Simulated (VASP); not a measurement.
# Cd (Im-3m) in VASP: a series of runs, part 2 of 2

VASP 6.6.1.

## (4) Single point, LDA (20.32 Å³/atom)

INCAR reads:

```
ALGO = Normal
EDIFF = 1E-6
ENCUT = 500
GGA_COMPAT = F
ISIF = 2
ISMEAR = -1
LASPH = T
LCHARG = F
LREAL = F
LWAVE = F
NBANDS = 12
NELM = 120
PREC = Accurate
SIGMA = 0.1
```

KPOINTS reads:

```
k-points
0
Gamma
  15 15 15
```

POSCAR reads:

```
Cd
1.0
   -1.7190087616      1.7190087616      1.7190087616
    1.7190087616     -1.7190087616      1.7190087616
    1.7190087616      1.7190087616     -1.7190087616
Cd
1
Direct
    0.0000000000      0.0000000000      0.0000000000
```

Potentials or basis: VASP PAW LDA potentials, release 64 (Cd).

The run is started by

```console
> cat potpaw_LDA.64/Cd/POTCAR > POTCAR
> mpirun -np 1 vasp_std > vasp.out
```

OUTCAR:

```text
EDIFF = 1E-6
   ENCUT = 500
   ISIF = 2
   ISMEAR = -1
   LASPH = T
   LREAL = F
   NELM = 120
   PREC = Accurate

 ion  position               nearest neighbor table
   1  0.000  0.000  0.000-

  LATTYP: Found a body centered cubic cell.
 ALAT       =     3.4380175232

  Lattice vectors:

 A1 = (  -1.7190087616,   1.7190087616,   1.7190087616)
 A2 = (   1.7190087616,  -1.7190087616,   1.7190087616)
 A3 = (   1.7190087616,   1.7190087616,  -1.7190087616)

Analysis of symmetry for initial positions (statically):
=====================================================================
 Subroutine PRICEL returns:
 Original cell was already a primitive cell.

 Routine SETGRP: Setting up the symmetry group for a
 body centered cubic supercell.

 Subroutine GETGRP returns: Found 48 space group operations
 (whereof 48 operations were pure point group operations)
 out of a pool of 48 trial point group operations.

The static configuration has the point symmetry O_h .

Analysis of symmetry for dynamics (positions and initial velocities):
=====================================================================
 Subroutine PRICEL returns:
 Original cell was already a primitive cell.

 Routine SETGRP: Setting up the symmetry group for a
 body centered cubic supercell.

 Subroutine GETGRP returns: Found 48 space group operations
 (whereof 48 operations were pure point group operations)
 out of a pool of 48 trial point group operations.

The dynamic configuration has the point symmetry O_h .

 Subroutine INISYM returns: Found 48 space group operations
 (whereof 48 operations are pure point group operations),
 and found     1 'primitive' translations

----------------------------------------------------------------------------------------

                                     Primitive cell

  volume of cell :      20.3186

  direct lattice vectors                    reciprocal lattice vectors
    -1.719008762  1.719008762  1.719008762     0.000000000  0.290865300  0.290865300
     1.719008762 -1.719008762  1.719008762     0.290865300  0.000000000  0.290865300
     1.719008762  1.719008762 -1.719008762     0.290865300  0.290865300  0.000000000

  length of vectors
     2.977410514  2.977410514  2.977410514     0.411345653  0.411345653  0.411345653

  position of ions in fractional coordinates (direct lattice)
     0.000000000  0.000000000  0.000000000

  ion indices of the primitive-cell ions
   primitive index   ion index
                 1           1

----------------------------------------------------------------------------------------

 KPOINTS: k-points

Automatic generation of k-mesh.
 Grid dimensions read from file:
 generate k-points for:   15   15   15

 Generating k-lattice:

  Cartesian coordinates                     Fractional coordinates (reciprocal lattice)
     0.000000000  0.019391020  0.019391020     0.066666667  0.000000000  0.000000000
     0.019391020  0.000000000  0.019391020     0.000000000  0.066666667  0.000000000
     0.019391020  0.019391020  0.000000000     0.000000000  0.000000000  0.066666667

  Length of vectors
     0.027423044  0.027423044  0.027423044

  Shift w.r.t. Gamma in fractional coordinates (k-lattice)
     0.000000000  0.000000000  0.000000000

 Subroutine IBZKPT returns following result:
 ===========================================

 Found    120 irreducible k-points:

 Following reciprocal coordinates:
            Coordinates               Weight
  0.000000  0.000000  0.000000      1.000000
  0.066667  0.000000  0.000000     12.000000
  0.133333  0.000000  0.000000     12.000000
  0.200000  0.000000  0.000000     12.000000
  0.266667  0.000000  0.000000     12.000000
  0.333333  0.000000  0.000000     12.000000
[... 16 lines left out ...]
  0.333333  0.200000  0.000000     48.000000
  0.400000  0.200000  0.000000     24.000000
 [... further k-points ...]
   k-points           NKPTS =    120   k-points in BZ     NKDIM =    120   number of bands    NBANDS=     12
   number of dos      NEDOS =    301   number of ions     NIONS =      1
   total plane-waves  NPLWV =  13824
   dimension x,y,z NGX =    24 NGY =   24 NGZ =   24
   dimension x,y,z NGXF=    48 NGYF=   48 NGZF=   48
   ions per type =               1
   NGX,Y,Z   is equivalent  to a cutoff of  13.40, 13.40, 13.40 a.u.
   NGXF,Y,Z  is equivalent  to a cutoff of  26.80, 26.80, 26.80 a.u.
 SYSTEM =  unknown system
   PREC   = accura    normal or accurate (medium, high low for compatibility)
   ISTART =      0    job   : 0-new  1-cont  2-samecut
   ICHARG =      2    charge: 1-file 2-atom 10-const
   ISPIN  =      1    spin polarized calculation?
   LNONCOLLINEAR =      F non collinear calculations
   LSORBIT =      F    spin-orbit coupling
   LASPH  =      T    aspherical Exc in radial PAW
   ENCUT  =  500.0 eV  36.75 Ry    6.06 a.u.   5.43  5.43  5.43*2*pi/ulx,y,z
   NELM   =    120;   NELMIN=  2; NELMDL= -5     # of ELM steps
   EDIFF  = 0.1E-05   stopping-criterion for ELM
   LREAL  =      F    real-space projection
   EDIFFG = 0.1E-04   stopping-criterion for IOM
   NSW    =      0    number of steps for IOM
   IBRION =     -1    ionic relax: 0-MD 1-quasi-New 2-CG
   NFREE  =      0    steps in history (QN), initial steepest desc. (CG)
   ISIF   =      2    stress and relaxation
   ISYM   =      2    0-nonsym 1-usesym 2-fastsym
   POTIM  = 0.5000    time-step for ionic-motion
   TEBEG  =    0.0;   TEEND  =   0.0 temperature during run
   PSTRESS=    0.0 pullay stress
   NELECT =      12.0000    total number of electrons
   NUPDOWN=      -1.0000    fix difference up-down
   EMIN   =  10.00;   EMAX   =-10.00  energy-range for DOS
   EFERMI =   0.00;   METHOD = LEGACY
   ISMEAR =    -1;   SIGMA  =   0.10  broadening in eV -4-tet -1-fermi 0-gaus
   EFERMI_NEDOS =   21; number of points for ismear=-14 and -15
   IALGO  =     38    algorithm
   IMIX   =      4    mixing-type and parameters
     AMIX     =   0.40;   BMIX     =  1.00
     AMIX_MAG =   1.60;   BMIX_MAG =  1.00
  volume/ion in A,a.u.               =      20.32       137.12
  Fermi-wavevector in a.u.,A,eV,Ry     =   1.373527  2.595589 25.668426  1.886576
  Thomas-Fermi vector in A             =   2.499036
   LORBIT       =      0    0 simple, 1 ext, 2 COOP (PROOUT), +10 PAW based schemes
   GGA     = CA    functional components
   LHFCALC =     F    Hartree Fock is set to
   AEXX    =    0.0000 exact exchange contribution
   IVDW    =     0    specifies the selected vdW correction
   LEPSILON=     F    determine dielectric tensor
   LRPA    =     F    only Hartree local field effects (RPA)
 non-spin polarized calculation
  energy-cutoff  :      500.00
  volume of cell :       20.32
 maximum number of plane-waves:       537
 NGX is ok and might be reduce to    24

 number of electron      12.0000004 magnetization

 Free energy of the ion-electron system (eV)
  ---------------------------------------------------
  ext. energy  EPLUGINS =         0.00000000
  ---------------------------------------------------
  free energy    TOTEN  =        -1.44023040 eV

  energy without entropy =       -1.42739092  energy(sigma->0) =       -1.43381066

 E-fermi :   3.2654     XC(G=0): -11.7113

 val. band max:        3.2257263396   @ k =   0.3333   0.2000   0.1333
 cond. band min:       3.2837150926   @ k =  -0.4667   0.4667   0.1333
 fundamental gap:      0.0579887530
 Fermi energy:         3.2653747257

 k-point     1 :       0.0000    0.0000    0.0000
  band No.  band energies     occupation
      1      -6.2428      2.00000
      2      -6.2428      2.00000
      3      -6.2428      2.00000
      4      -6.2300      2.00000
      5      -5.4757      2.00000
      6      -5.4757      2.00000
      7      19.1361      0.00000
      8      19.1361      0.00000
      9      19.1361      0.00000
     10      20.5097      0.00000
     11      20.5097      0.00000
     12      20.5097      0.00000

 k-point     2 :       0.0667    0.0000    0.0000
  band No.  band energies     occupation
      1      -6.2603      2.00000
      2      -6.2496      2.00000
      3      -6.1932      2.00000
      4      -6.0900      2.00000
      5      -5.4932      2.00000
      6      -5.4749      2.00000
      7      17.9941      0.00000
      8      18.8313      0.00000
      9      19.0079      0.00000
     10      19.6948      0.00000
     11      19.7346      0.00000
     12      20.0658      0.00000
[... 316 lines left out ...]
 k-point    24 :       0.4000    0.2000    0.0000
  band No.  band energies     occupation
      1      -6.6364      2.00000
      2      -6.3899      2.00000
      3      -5.6787      2.00000
      4      -5.5146      2.00000
      5      -5.2360      2.00000
      6       2.1345      1.99998
      7       2.8905      1.95400
      8       8.0757      0.00000
      9      13.0850      0.00000
     10      19.3283      0.00000
     11      22.7606      0.00000
     12      24.1909      0.00000

 [... further k-points ...]
[... 5 lines left out ...]
  --------------------------------------------------------------------------------------
  -------------------------------------------------------------------------------------
  Total        0.0650777      0.0650777      0.0650777     -0.0000000     -0.0000000      0.0000000
  in kB        5.1315472      5.1315472      5.1315472     -0.0000000     -0.0000000      0.0000000
  external PRESSURE =       5.1315472 kB  Pullay stress =       0.0000000 kB

 VOLUME and BASIS-vectors are now :
 -----------------------------------------------------------------------------
  energy-cutoff  :      500.00
  volume of cell :       20.32
      direct lattice vectors                 reciprocal lattice vectors
    -1.719008762  1.719008762  1.719008762     0.000000000  0.290865300  0.290865300
     1.719008762 -1.719008762  1.719008762     0.290865300  0.000000000  0.290865300
     1.719008762  1.719008762 -1.719008762     0.290865300  0.290865300  0.000000000

 POSITION                                       TOTAL-FORCE (eV/Angst)
 -----------------------------------------------------------------------------------
      0.00000      0.00000      0.00000         0.000000      0.000000      0.000000
 -----------------------------------------------------------------------------------
    total drift:                               -0.000000      0.000000      0.000000

  FREE ENERGIE OF THE ION-ELECTRON SYSTEM (eV)
  ---------------------------------------------------
  free  energy   TOTEN  =        -1.4402304031 eV

  energy  without entropy=       -1.4273909192  energy(sigma->0) =       -1.43381066
```

OSZICAR:

```text
N       E                     dE             d eps       ncg     rms          rms(c)
DAV:   1     0.694888737513E+02    0.69489E+02   -0.68788E+03  3080   0.978E+02
DAV:   2    -0.248155723050E+00   -0.69737E+02   -0.66505E+02  3152   0.238E+02
DAV:   3    -0.151665852954E+01   -0.12685E+01   -0.12678E+01  3348   0.358E+01
DAV:   4    -0.151826807816E+01   -0.16095E-02   -0.16095E-02  3224   0.128E+00
DAV:   5    -0.151827192252E+01   -0.38444E-05   -0.38445E-05  3324   0.626E-02    0.391E+00
DAV:   6    -0.144932617680E+01    0.68946E-01   -0.16349E-01  3272   0.530E+00    0.299E+00
DAV:   7    -0.144158692388E+01    0.77393E-02   -0.12366E-02  3280   0.111E+00    0.142E+00
DAV:   8    -0.144022353830E+01    0.13634E-02   -0.15236E-03  3044   0.552E-01    0.493E-02
DAV:   9    -0.144022930078E+01   -0.57625E-05   -0.29831E-06  3320   0.142E-02    0.131E-02
DAV:  10    -0.144023040586E+01   -0.11051E-05   -0.12232E-06  1800   0.141E-02    0.860E-04
DAV:  11    -0.144023040305E+01    0.28083E-08   -0.19042E-08  1512   0.152E-03
   1 F= -.14402304E+01 E0= -.14338107E+01  d E =-.128395E-01
```

Run time: 13 s. Hardware: 1 thread of Intel Xeon 8481C, shared host; peak memory 0.14 GiB.

Results:

```
Free energy            : -1.4402 eV
Pressure               : 0.5 GPa
Band gap on the k mesh : zero (bands 6 and 7 overlap by 3.56 eV)
```

## (5) The runs side by side

```csv
task,cell,cutoff (eV),gap on the mesh (eV),pressure (GPa)
single point,"a = 2.977 Å, angles 109.5°, 1 atom",520,none,0.5
relaxation of cell and atoms,"relaxed from a = 2.975 Å, angles 109.5°, 1 atom",600,none,0.0
single point,"a = 2.977 Å, angles 109.5°, 1 atom",500,none,0.5
```

Alike in all rows: level LDA; potentials or basis VASP PAW LDA potentials, release 64 (Cd); no spin polarisation; k mesh 15 × 15 × 15; smearing fermi-dirac 0.1 eV.

Absolute energies hang on the potentials; compare differences alone.

The gap in the log of VASP goes by the Fermi energy; the results here count the filled bands.